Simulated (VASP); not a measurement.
Runs of VASP 6.6.1 on AcCuGe. The structure is that of space group P-6m2 (No. 187), or close to it. The cells are those of the table. 

```csv
task,cell,k mesh,cutoff (eV),gap on the mesh (eV),pressure (GPa)
single point,"a = 4.267, b = 4.267, c = 4.364 Å, angles 90.0, 90.0, 120.0°, 3 atoms",8 × 8 × 8,520,none,0.4
single point,"a = 4.364, b = 4.364, c = 4.700 Å, angles 90.0, 90.0, 120.0°, 3 atoms",6 × 6 × 4,520,none,(a)
relaxation of shape and atoms at fixed volume,"relaxed from a = 4.274, b = 4.274, c = 4.350 Å, angles 90.0, 90.0, 120.0°, 3 atoms",8 × 8 × 8,600,none,0.4
single point,"a = 4.362, b = 4.362, c = 4.484 Å, angles 90.0, 90.0, 120.0°, 3 atoms",6 × 6 × 4,520,none,-4.4
relaxation of shape and atoms at fixed volume,"relaxed from a = 4.362, b = 4.362, c = 4.484 Å, angles 90.0, 90.0, 120.0°, 3 atoms",6 × 6 × 4,600,none,-4.5
```

Alike in all rows: level PBEsol; potentials or basis VASP PAW PBE potentials, release 64 (Ac, Cu, Ge_d); no spin polarisation; smearing gaussian 0.05 eV.

**Question.** Estimate the missing entries.

**Answer.** (a) -6.6.

Caveats: the PAW data sets were made with another functional, which shifts forces and pressure a little; spin-orbit coupling is left out, which moves the levels of the heavy elements; the cell stands under tension (at least some runs).

A k mesh can miss the band edges, and the runs leave out spin-orbit coupling on Ac, Ge.

A gap of «none» marks levels without a gap at the run's occupations.

Wall times with 3 atoms in the input: PBEsol single point (3 runs), 22 to 39 s each; PBEsol cell relaxation (2 runs), 50 to 87 s each. They ran on one MPI rank of Intel Xeon 6975P-C (Granite Rapids). Launch command: `mpirun -np 1 vasp_std > vasp.out`. Each time covers all that its run computed. The hosts were shared with other jobs, which can slow a run.
